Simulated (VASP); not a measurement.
Set up this calculation in VASP 6.6.1, as the native input.

| Item | Value |
| --- | --- |
| Task | single point |
| Functional | r2SCAN |
| Potentials or basis | VASP PAW PBE potentials, release 64 (Sc_sv) |
| Cutoff | 520 eV |
| k mesh | 12 × 12 × 7 |
| Occupations | fermi-dirac, width 0.1 eV |
| Spin | no spin polarisation |
| Dipole correction | no |
| Further INCAR settings | ALGO = Normal; EDIFF = 1e-06; NBANDS = 18 |

Crystal: Sc.

```
Sc
1.0
     3.32807    0.00000    0.00000
    -1.66404    2.88219    0.00000
     0.00000    0.00000    5.21215
Sc
2
Direct
  0.33333 0.66667 0.25000
  0.66667 0.33333 0.75000
```

One way to write it, as run:

POSCAR

```
Sc
1.0
    3.3280716152      0.0000000000      0.0000000000
   -1.6640358076      2.8821945644      0.0000000000
    0.0000000000      0.0000000000      5.2121495536
Sc
2
Direct
    0.3333333333      0.6666666667      0.2500000000
    0.6666666667      0.3333333333      0.7500000000
```

INCAR.step1

```
SYSTEM = Sc
ALGO = Normal
EDIFF = 1E-4
ENCUT = 520
GGA = PE
ISMEAR = -1
LASPH = .TRUE.
LCHARG = .FALSE.
LREAL = .FALSE.
LWAVE = .TRUE.
NBANDS = 18
NELM = 80
PREC = Accurate
SIGMA = 0.1
```

INCAR.step2

```
SYSTEM = Sc
ALGO = Normal
EDIFF = 1E-6
ENCUT = 520
ISIF = 2
ISMEAR = -1
ISTART = 1
LASPH = .TRUE.
LCHARG = .FALSE.
LMIXTAU = .TRUE.
LREAL = .FALSE.
LWAVE = .FALSE.
METAGGA = R2SCAN
NBANDS = 18
NELM = 80
PREC = Accurate
SIGMA = 0.1
```

KPOINTS

```
k-points
0
G
  12 12 7
  0 0 0
```

Potentials or basis: VASP PAW PBE potentials, release 64 (Sc_sv).

Launch:

```console
$ cat potpaw_PBE.64/Sc_sv/POTCAR > POTCAR
$ cp INCAR.step1 INCAR
$ mpirun -np 1 vasp_std > vasp.out
$ cp INCAR.step2 INCAR
$ mpirun -np 1 vasp_std > vasp.out
```

It gave:

```json
{"Pressure": "0.2 GPa", "Band gap on the k mesh": "zero (bands 11 and 12 overlap by 1.35 eV)"}
```

Caveat: the PAW data sets were made with another functional, which shifts forces and pressure a little.

Run time: 2.6 min on 1 thread of Intel(R) Xeon(R) Platinum 8488C (Sapphire Rapids), with other jobs on the host, peak memory 0.21 GiB.
